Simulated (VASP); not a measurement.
Input of a VASP 6.6.1 run:

Contents of POSCAR:

```
Te2Mo
1.0
    6.3616090156      0.0000000000      0.0000000000
    0.0000000000      3.4804030600      0.0000000000
   -0.0857412231      0.0000000000     36.1758904685
Te Mo
4 2
Direct
    0.0791521300      0.7500000000      0.4434726800
    0.9208478700      0.2500000000      0.5565273200
    0.5707489000      0.2500000000      0.4592964200
    0.4292511000      0.7500000000      0.5407035800
    0.8186524400      0.7500000000      0.5025346300
    0.1813475600      0.2500000000      0.4974653700
```

The input INCAR.step1:

```
PREC = Accurate
ENCUT = 520
ISMEAR = 0
SIGMA = 0.05
LREAL = F
LASPH = T
NELM = 100
NBANDS = 35
GGA = PE
ALGO = Normal
EDIFF = 1E-4
LWAVE = T
LCHARG = F
```

File INCAR.step2:

```
PREC = Accurate
ENCUT = 520
EDIFF = 1E-6
ISMEAR = 0
SIGMA = 0.05
LREAL = F
LASPH = T
NELM = 100
ALGO = Normal
ISIF = 2
LWAVE = F
LCHARG = F
METAGGA = R2SCAN
LMIXTAU = T
NBANDS = 35
ISTART = 1
```

Contents of KPOINTS:

```
Automatic mesh
0
Gamma
  6 10 1
```

Potentials or basis: VASP PAW PBE potentials, release 64 (Te, Mo_sv).

The run is started by

```bash
$ cat potpaw_PBE.64/Te/POTCAR potpaw_PBE.64/Mo_sv/POTCAR > POTCAR
$ cp INCAR.step1 INCAR
$ mpirun -np 1 vasp_std > vasp.out
$ cp INCAR.step2 INCAR
$ mpirun -np 1 vasp_std > vasp.out
```

**Question.** What does it give for the band gap on the k mesh?

**Answer.** Zero (bands 26 and 27 overlap by 0.07 eV).

**Question.** What does it give for the largest force?

**Answer.** 0.087 eV/Å.

Forces in eV/Å, atoms in the order of the input:
```
Te   0.004  0.000 -0.032
Te  -0.004  0.000  0.032
Te  -0.018  0.000 -0.031
Te   0.018  0.000  0.031
Mo   0.056  0.000  0.067
Mo  -0.056  0.000 -0.067
```

Caveat: there is no dipole correction, which matters where the two faces differ; the PAW data sets were made with another functional, which shifts forces and pressure a little; spin-orbit coupling is left out, which moves the levels of the heavy elements.

The r2SCAN single point behind this (6 atoms in its input) took 2.1 h of wall time on one MPI rank of virtual AMD Turin. The host was shared with other jobs, which can slow a run.
